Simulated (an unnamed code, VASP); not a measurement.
**Two plane-wave programs on Zr2Zn2N**

```
CELL_PARAMETERS angstrom
1.63160 -2.82601 0.00000
-4.89480 -2.82601 0.00000
0.00000 0.00000 -8.88676
ATOMIC_POSITIONS crystal
Zr 0.50000 0.83333 0.85876
Zr 0.00000 0.33333 0.85876
Zr 0.00000 0.66667 0.14124
Zr 0.50000 0.16667 0.14124
Zn 0.50000 0.83333 0.39292
Zn 0.00000 0.33333 0.39292
Zn 0.00000 0.66667 0.60708
Zn 0.50000 0.16667 0.60708
N 0.50000 0.50000 0.00000
N 0.00000 0.00000 0.00000
```

Alike in both runs: task single point; functional PBE; k mesh 6 × 4 × 4; occupations gaussian, width 0.2 eV; no spin polarisation.

```csv
,VASP,unnamed code
version,VASP 6.6.1,unnamed code
potentials or method,"VASP PAW PBE potentials, release 64 (Zr_sv, Zn, N)","scalar-relativistic, plane waves, PAW"
plane-wave cutoff (eV),520,420
valence electrons in the cell,106,106
```

The unnamed code gave:

| Property | Result |
| --- | --- |
| gap on the k mesh at the Fermi level (eV) | none |
| pressure (GPa) | 0.1 |
| traceless stress, the component that is largest in VASP (GPa) | -0.47 |
| rms of the force components (eV/Å) | 0.011 |

**Question.** Estimate VASP's values.

**Answer.** gap on the k mesh at the Fermi level (eV): none; pressure (GPa): 0.2; traceless stress, the component that is largest in VASP (GPa): -0.43; rms of the force components (eV/Å): 0.011.

Atom by atom the forces differ by 0.006 eV/Å (rms over components). A gap of «none» marks a metal or a gap that the smearing closes.

Time and hardware:

- unnamed code: 12 s of wall time on 1 thread of an Intel Xeon 6975P-C (Granite Rapids), started by `dft run input.yaml --threads 1 --pin off --max-ram 2560MiB --backend cpu --events-out ev --progress --plain --runs-dir out`.

Each run was timed once on a host shared with other jobs, which can slow it. A run may also have computed things that aren't shown. The unnamed code was a development build.
